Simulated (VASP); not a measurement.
# Mn2Cd (Fd-3m) in VASP: single point with PBE

Aim: the single point of Mn2Cd with PBE.

Program: VASP 6.6.1. These are calculated values, not measurements. Logs are shortened: lines on timing, memory, paths and dates and some standing lists are left out, and cuts for length are marked.

### 1 The cell of the first run

Symmetry: Fd-3m, No. 227, cubic system. The conventional cell has a = 7.032 Å, b = 7.032 Å, c = 7.032 Å, α = 90.00°, β = 90.00°, γ = 90.00°. Mn (site symmetry -3m) has 6 Mn at 2.49 Å and 6 Cd at 2.92 Å within 3.3 Å. Cd (site symmetry -43m) has 12 Mn at 2.92 Å and 4 Cd at 3.04 Å within 3.8 Å.

### 2 Single point, PBE, collinear spin, ferromagnetic start

INCAR reads:

```
PREC     = Accurate       # precision mode
ENCUT    = 500            # plane-wave cutoff, eV
EDIFF    = 1E-6           # SCF threshold, eV
ISMEAR   = -4             # smearing method
SIGMA    = 0.1            # smearing width, eV
LREAL    = F              # projectors in reciprocal space
LASPH    = T              # aspherical terms in the spheres
NELM     = 200            # most SCF steps
ALGO     = Normal         # electronic algorithm
ISIF     = 2              # what is computed and relaxed
LWAVE    = F              # write WAVECAR
LCHARG   = F              # write CHGCAR
ISPIN    = 2              # spin polarisation
MAGMOM   = 3.44 3.44 3.44 3.44 0 0 # initial moments
LORBIT   = 11             # projections on sites
LMAXMIX  = 4              # l up to which the mixer works
GGA      = PE             # functional
NBANDS   = 51             # bands
GGA_COMPAT= F
```

KPOINTS reads:

```
regular mesh
0
Gamma
  10 10 10
```

POSCAR reads:

```
Mn2Cd
1.0
    0.0000000000      3.5158400707      3.5158400707
    3.5158400707      0.0000000000      3.5158400707
    3.5158400707      3.5158400707      0.0000000000
Mn Cd
4 2
Direct
    0.6250000000      0.6250000000      0.6250000000
    0.1250000000      0.6250000000      0.6250000000
    0.6250000000      0.6250000000      0.1250000000
    0.6250000000      0.1250000000      0.6250000000
    0.0000000000      0.0000000000      0.0000000000
    0.2500000000      0.2500000000      0.2500000000
```

Potentials or basis: VASP PAW PBE potentials, release 64 (Mn_pv, Cd).

The run is started by

```console
$ cat potpaw_PBE.64/Mn_pv/POTCAR potpaw_PBE.64/Cd/POTCAR > POTCAR
$ mpirun -np 1 vasp_std > vasp.out
```

OUTCAR:

```text
PREC = Accurate
   ENCUT = 500
   EDIFF = 1E-6
   ISMEAR = -4
   LREAL = F
   LASPH = T
   NELM = 200
   ISIF = 2
   ISPIN = 2
   LORBIT = 11
   GGA = PE

 ion  position               nearest neighbor table
   1  0.625  0.625  0.625-   2 2.49   3 2.49   4 2.49   3 2.49   4 2.49   2 2.49   6 2.92   5 2.92
                             6 2.92   5 2.92   6 2.92   5 2.92
   2  0.125  0.625  0.625-   1 2.49   3 2.49   4 2.49   1 2.49   3 2.49   4 2.49   6 2.92   5 2.92
                             5 2.92   6 2.92   5 2.92   6 2.92
   3  0.625  0.625  0.125-   1 2.49   1 2.49   2 2.49   4 2.49   4 2.49   2 2.49   6 2.92   5 2.92
                             6 2.92   5 2.92   6 2.92   5 2.92
   4  0.625  0.125  0.625-   1 2.49   3 2.49   1 2.49   2 2.49   3 2.49   2 2.49   6 2.92   5 2.92
                             6 2.92   5 2.92   6 2.92   5 2.92
   5  0.000  0.000  0.000-   1 2.92   1 2.92   1 2.92   2 2.92   4 2.92   3 2.92   4 2.92   3 2.92
                             2 2.92   2 2.92   3 2.92   4 2.92   6 3.04   6 3.04   6 3.04   6 3.04
   6  0.250  0.250  0.250-   1 2.92   2 2.92   4 2.92   1 2.92   1 2.92   4 2.92   2 2.92   2 2.92
                             3 2.92   3 2.92   3 2.92   4 2.92   5 3.04   5 3.04   5 3.04   5 3.04

  LATTYP: Found a face centered cubic cell.
 ALAT       =     7.0316801414

  Lattice vectors:

 A1 = (   0.0000000000,   3.5158400707,   3.5158400707)
 A2 = (   3.5158400707,   0.0000000000,   3.5158400707)
 A3 = (   3.5158400707,   3.5158400707,   0.0000000000)

Analysis of symmetry for initial positions (statically):
=====================================================================
 Subroutine PRICEL returns:
 Original cell was already a primitive cell.

 Routine SETGRP: Setting up the symmetry group for a
 face centered cubic supercell.

 Subroutine GETGRP returns: Found 48 space group operations
 (whereof 24 operations were pure point group operations)
 out of a pool of 48 trial point group operations.

The static configuration has the point symmetry T_d .
 The point group associated with its full space group is O_h .

Analysis of symmetry for dynamics (positions and initial velocities):
=====================================================================
 Subroutine PRICEL returns:
 Original cell was already a primitive cell.

 Routine SETGRP: Setting up the symmetry group for a
 face centered cubic supercell.

 Subroutine GETGRP returns: Found 48 space group operations
 (whereof 24 operations were pure point group operations)
 out of a pool of 48 trial point group operations.

The dynamic configuration has the point symmetry T_d .
 The point group associated with its full space group is O_h .

Analysis of structural, dynamic, and magnetic symmetry:
=====================================================================
 Subroutine PRICEL returns:
 Original cell was already a primitive cell.

 Routine SETGRP: Setting up the symmetry group for a
 face centered cubic supercell.

 Subroutine GETGRP returns: Found 48 space group operations
 (whereof 24 operations were pure point group operations)
 out of a pool of 48 trial point group operations.

The overall configuration has the point symmetry T_d .
 The point group associated with its full space group is O_h .

 Subroutine INISYM returns: Found 48 space group operations
 (whereof 24 operations are pure point group operations),
 and found     1 'primitive' translations

----------------------------------------------------------------------------------------

                                     Primitive cell

  volume of cell :      86.9195

  direct lattice vectors                    reciprocal lattice vectors
     0.000000000  3.515840071  3.515840071    -0.142213522  0.142213522  0.142213522
     3.515840071  0.000000000  3.515840071     0.142213522 -0.142213522  0.142213522
     3.515840071  3.515840071  0.000000000     0.142213522  0.142213522 -0.142213522

  length of vectors
     4.972148711  4.972148711  4.972148711     0.246321046  0.246321046  0.246321046

  position of ions in fractional coordinates (direct lattice)
     0.625000000  0.625000000  0.625000000
     0.125000000  0.625000000  0.625000000
     0.625000000  0.625000000  0.125000000
     0.625000000  0.125000000  0.625000000
     0.000000000  0.000000000  0.000000000
     0.250000000  0.250000000  0.250000000

  ion indices of the primitive-cell ions
   primitive index   ion index
                 1           1
                 2           2
                 3           3
                 4           4
                 5           5
                 6           6

----------------------------------------------------------------------------------------

 KPOINTS: regular mesh

Automatic generation of k-mesh.
 Grid dimensions read from file:
 generate k-points for:   10   10   10

 Generating k-lattice:

  Cartesian coordinates                     Fractional coordinates (reciprocal lattice)
    -0.014221352  0.014221352  0.014221352     0.100000000  0.000000000  0.000000000
     0.014221352 -0.014221352  0.014221352     0.000000000  0.100000000  0.000000000
     0.014221352  0.014221352 -0.014221352     0.000000000  0.000000000  0.100000000

  Length of vectors
     0.024632105  0.024632105  0.024632105

  Shift w.r.t. Gamma in fractional coordinates (k-lattice)
     0.000000000  0.000000000  0.000000000

 TETIRR: Found    148 inequivalent tetrahedra from     6000

 Subroutine IBZKPT returns following result:
 ===========================================

 Found     47 irreducible k-points:

 Following reciprocal coordinates:
            Coordinates               Weight
  0.000000  0.000000  0.000000      1.000000
  0.100000  0.000000  0.000000      8.000000
  0.200000  0.000000  0.000000      8.000000
  0.300000  0.000000  0.000000      8.000000
  0.400000  0.000000  0.000000      8.000000
  0.500000  0.000000  0.000000      4.000000
[... 16 lines left out ...]
  0.300000  0.300000  0.000000      6.000000
  0.400000  0.300000  0.000000     24.000000
 [... further k-points ...]
   k-points           NKPTS =     47   k-points in BZ     NKDIM =     47   number of bands    NBANDS=     51
   number of dos      NEDOS =    301   number of ions     NIONS =      6
   total plane-waves  NPLWV =  46656
   dimension x,y,z NGX =    36 NGY =   36 NGZ =   36
   dimension x,y,z NGXF=    72 NGYF=   72 NGZF=   72
   ions per type =               4   2
   NGX,Y,Z   is equivalent  to a cutoff of  12.04, 12.04, 12.04 a.u.
   NGXF,Y,Z  is equivalent  to a cutoff of  24.07, 24.07, 24.07 a.u.
 SYSTEM =  unknown system
   PREC   = accura    normal or accurate (medium, high low for compatibility)
   ISTART =      0    job   : 0-new  1-cont  2-samecut
   ICHARG =      2    charge: 1-file 2-atom 10-const
   ISPIN  =      2    spin polarized calculation?
   LNONCOLLINEAR =      F non collinear calculations
   LSORBIT =      F    spin-orbit coupling
   LASPH  =      T    aspherical Exc in radial PAW
   ENCUT  =  500.0 eV  36.75 Ry    6.06 a.u.   9.07  9.07  9.07*2*pi/ulx,y,z
   NELM   =    200;   NELMIN=  2; NELMDL= -5     # of ELM steps
   EDIFF  = 0.1E-05   stopping-criterion for ELM
   LREAL  =      F    real-space projection
   EDIFFG = 0.1E-04   stopping-criterion for IOM
   NSW    =      0    number of steps for IOM
   IBRION =     -1    ionic relax: 0-MD 1-quasi-New 2-CG
   NFREE  =      0    steps in history (QN), initial steepest desc. (CG)
   ISIF   =      2    stress and relaxation
   ISYM   =      2    0-nonsym 1-usesym 2-fastsym
   POTIM  = 0.5000    time-step for ionic-motion
   TEBEG  =    0.0;   TEEND  =   0.0 temperature during run
   PSTRESS=    0.0 pullay stress
   NELECT =      76.0000    total number of electrons
   NUPDOWN=      -1.0000    fix difference up-down
   EMIN   =  10.00;   EMAX   =-10.00  energy-range for DOS
   EFERMI =   0.00;   METHOD = LEGACY
   ISMEAR =    -4;   SIGMA  =   0.10  broadening in eV -4-tet -1-fermi 0-gaus
   EFERMI_NEDOS =   21; number of points for ismear=-14 and -15
   IALGO  =     38    algorithm
   IMIX   =      4    mixing-type and parameters
     AMIX     =   0.40;   BMIX     =  1.00
     AMIX_MAG =   1.60;   BMIX_MAG =  1.00
  volume/ion in A,a.u.               =      14.49        97.76
  Fermi-wavevector in a.u.,A,eV,Ry     =   1.565454  2.958279 33.343057  2.450646
  Thomas-Fermi vector in A             =   2.667927
   LORBIT       =     11    0 simple, 1 ext, 2 COOP (PROOUT), +10 PAW based schemes
   GGA     = PE    functional components
   LHFCALC =     F    Hartree Fock is set to
   AEXX    =    0.0000 exact exchange contribution
   IVDW    =     0    specifies the selected vdW correction
   LEPSILON=     F    determine dielectric tensor
   LRPA    =     F    only Hartree local field effects (RPA)
 spin polarized calculation
 Fermi weights with tetrahedron method witout Bloechl corrections
  energy-cutoff  :      500.00
  volume of cell :       86.92
 maximum number of plane-waves:      2229
   NGX = 19   NGY = 19   NGZ = 19

 number of electron      76.0000000 magnetization      13.7600000

 number of electron      75.9999963 magnetization       7.3720186

 Free energy of the ion-electron system (eV)
  ---------------------------------------------------
  ext. energy  EPLUGINS =         0.00000000
  ---------------------------------------------------
  free energy    TOTEN  =       -34.94869901 eV

  energy without entropy =      -34.94869901  energy(sigma->0) =      -34.94869901

 E-fermi :   6.5677     XC(G=0): -12.5661

 val. band max:        6.6296400927   @ k =   0.5000   0.3000   0.0000
 cond. band min:       6.4897711141   @ k =  -0.4000   0.5000   0.1000
 fundamental gap:     -0.1398689786
 Fermi energy:         6.5677165067

 spin component 1

 k-point     1 :       0.0000    0.0000    0.0000
  band No.  band energies     occupation
      1     -42.2295      1.00000
      2     -42.1417      1.00000
      3     -42.1417      1.00000
      4     -42.1417      1.00000
      5     -42.1007      1.00000
      6     -42.1007      1.00000
[... 42 lines left out ...]
     49      11.5761      0.00000
     50      11.5761      0.00000
[... 1217 lines left out ...]
     49      13.0216      0.00000
     50      13.7287      0.00000

 [... further k-points ...]

 spin component 2

 k-point     1 :       0.0000    0.0000    0.0000
  band No.  band energies     occupation
      1     -40.6459      1.00000
      2     -40.2039      1.00000
      3     -40.2039      1.00000
      4     -40.2039      1.00000
      5     -39.9892      1.00000
      6     -39.9892      1.00000
[... 42 lines left out ...]
     49      12.3927      0.00000
     50      12.4157      0.00000
[... 1217 lines left out ...]
     49      13.3539      0.00000
     50      14.3779      0.00000

 [... further k-points ...]

 [bands above 50 left out]

------------------------ aborting loop because EDIFF is reached ----------------------------------------

  FORCE on cell =-STRESS in cart. coord.  units (eV):
  Direction    XX          YY          ZZ          XY          YZ          ZX
  --------------------------------------------------------------------------------------
  -------------------------------------------------------------------------------------
  Total        0.1716470      0.1716470      0.1716470     -0.0000000      0.0000000      0.0000000
  in kB        3.1639484      3.1639484      3.1639484     -0.0000000      0.0000000      0.0000000
  external PRESSURE =       3.1639484 kB  Pullay stress =       0.0000000 kB

 VOLUME and BASIS-vectors are now :
 -----------------------------------------------------------------------------
  energy-cutoff  :      500.00
  volume of cell :       86.92
      direct lattice vectors                 reciprocal lattice vectors
     0.000000000  3.515840071  3.515840071    -0.142213522  0.142213522  0.142213522
     3.515840071  0.000000000  3.515840071     0.142213522 -0.142213522  0.142213522
     3.515840071  3.515840071  0.000000000     0.142213522  0.142213522 -0.142213522

 POSITION                                       TOTAL-FORCE (eV/Angst)
 -----------------------------------------------------------------------------------
      4.39480      4.39480      4.39480        -0.000000     -0.000000     -0.000000
      4.39480      2.63688      2.63688        -0.000000     -0.000000      0.000000
      2.63688      2.63688      4.39480        -0.000000     -0.000000     -0.000000
      2.63688      4.39480      2.63688        -0.000000     -0.000000     -0.000000
      0.00000      0.00000      0.00000        -0.000000      0.000000     -0.000000
      1.75792      1.75792      1.75792         0.000000     -0.000000     -0.000000
 -----------------------------------------------------------------------------------
    total drift:                                0.000000      0.000000      0.000000

  FREE ENERGIE OF THE ION-ELECTRON SYSTEM (eV)
  ---------------------------------------------------
  free  energy   TOTEN  =       -34.9486990135 eV

  energy  without entropy=      -34.9486990135  energy(sigma->0) =      -34.94869901

 total charge

# of ion       s       p       d       tot
------------------------------------------
    1        0.365   6.269   5.147  11.781
    2        0.365   6.269   5.147  11.781
    3        0.365   6.269   5.147  11.781
    4        0.365   6.269   5.147  11.781
    5        0.489   0.431   9.472  10.391
    6        0.489   0.431   9.472  10.391
--------------------------------------------------
tot          2.439  25.937  39.533  67.909

 magnetization (x)

# of ion       s       p       d       tot
------------------------------------------
    1        0.006   0.001   1.809   1.816
    2        0.006   0.001   1.809   1.816
    3        0.006   0.001   1.809   1.816
    4        0.006   0.001   1.809   1.816
    5       -0.034  -0.035   0.033  -0.036
    6       -0.034  -0.035   0.033  -0.036
--------------------------------------------------
tot         -0.042  -0.065   7.302   7.195
```

Wall time 11 min (1 thread of Intel Xeon 8259CL, shared host); peak memory 0.42 GiB.

Results:

| Item | Value |
| --- | --- |
| Free energy | -34.9487 eV |
| Pressure | 0.3 GPa |
| Net moment | 7.37 μB per cell |
| Site moments | Mn +1.82; Cd -0.04 μB |
| Valence electrons inside the program's atomic spheres | Mn 11.78; Cd 10.39 |

Levels at points of the mesh, in eV from the Fermi level:
Spin up:
| k point | band 38 | band 39 | band 40 | band 41 | band 42 | band 43 | band 44 | band 45 | band 46 | band 47 |
| --- | --- | --- | --- | --- | --- | --- | --- | --- | --- | --- |
| (0.00, 0.00, 0.00) | -0.19 | -0.16 | -0.16 | 0.76 | 1.26 | 1.26 | 1.26 | 1.42 | 1.42 | 1.42 |
| (0.50, 0.00, 0.00) | -0.99 | -0.51 | -0.24 | -0.24 | -0.06 | -0.06 | 1.42 | 1.53 | 1.53 | 1.69 |
| (0.50, 0.50, 0.00) | -1.10 | -1.03 | -1.03 | -0.20 | -0.20 | -0.10 | -0.10 | 1.10 | 1.10 | 1.91 |
Spin down:
| k point | band 31 | band 32 | band 33 | band 34 | band 35 | band 36 | band 37 | band 38 |
| --- | --- | --- | --- | --- | --- | --- | --- | --- |
| (0.00, 0.00, 0.00) | -1.08 | -1.08 | 0.82 | 1.52 | 1.52 | 1.52 | 1.72 | 1.72 |
| (0.50, 0.00, 0.00) | -0.77 | -0.75 | -0.75 | -0.28 | -0.11 | -0.11 | 0.67 | 0.67 |
| (0.50, 0.50, 0.00) | -1.01 | -1.01 | -0.27 | -0.27 | 0.09 | 0.09 | 0.29 | 0.29 |

Caveat: tetrahedron occupations give inexact forces and stress in metals.
